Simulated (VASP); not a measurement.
Write the native input for VASP 6.6.1 that does the following.

```
Task                   : single point
Functional             : PBEsol
Potentials or basis    : VASP PAW PBE potentials, release 64 (Ge_d)
Cutoff                 : 520 eV
k mesh                 : 12 × 12 × 8
Occupations            : gaussian, width 0.15 eV
Spin                   : no spin polarisation
Dipole correction      : no
Further INCAR settings : ALGO = Normal; EDIFF = 1e-07; NBANDS = 36
```

The structure of Ge lies in POSCAR:

```
Ge
1.0
    3.7970528728      0.0000000000      0.0000000000
   -1.8985264364      3.2883442473      0.0000000000
    0.0000000000      0.0000000000      6.4993162329
Ge
4
Direct
    0.0000000000      0.0000000000      0.0711500000
    0.0000000000      0.0000000000      0.5711500000
    0.3333333333      0.6666666667      0.8211500000
    0.6666666667      0.3333333333      0.3211500000
```

This isn't the form of Ge at room conditions, which is diamond.

This cell differs from its parent crystal: strain +0.000 along x and y, +0.040 along z.

The input as run:

INCAR

```
SYSTEM = Ge
PREC = Accurate
ENCUT = 520
EDIFF = 1E-7
ISMEAR = 0
SIGMA = 0.15
LREAL = .False.
LASPH = .True.
NELM = 60
ALGO = Normal
ISIF = 2
LWAVE = .False.
LCHARG = .False.
GGA = PS
NBANDS = 36
```

KPOINTS

```
Automatic mesh
0
Gamma
  12 12 8
  0 0 0
```

Potentials or basis: VASP PAW PBE potentials, release 64 (Ge_d).

The run is started by

```console
$ cat potpaw_PBE.64/Ge_d/POTCAR > POTCAR
$ mpirun -np 1 vasp_std > vasp.out
```

Results of the run:

```yaml
Pressure: -3.1 GPa
Band_gap_on_the_k_mesh: zero (bands 28 and 29 overlap by 4.37 eV)
```

Caveat: the cell differs from its parent crystal (strain +0.000 along x and y, +0.040 along z); the cell stands under tension; the PAW data sets were made with another functional, which shifts forces and pressure a little.

Run time: 2.3 min on 1 thread of Intel(R) Xeon(R) 6975P-C (Granite Rapids) (shared host), peak memory 0.32 GiB.
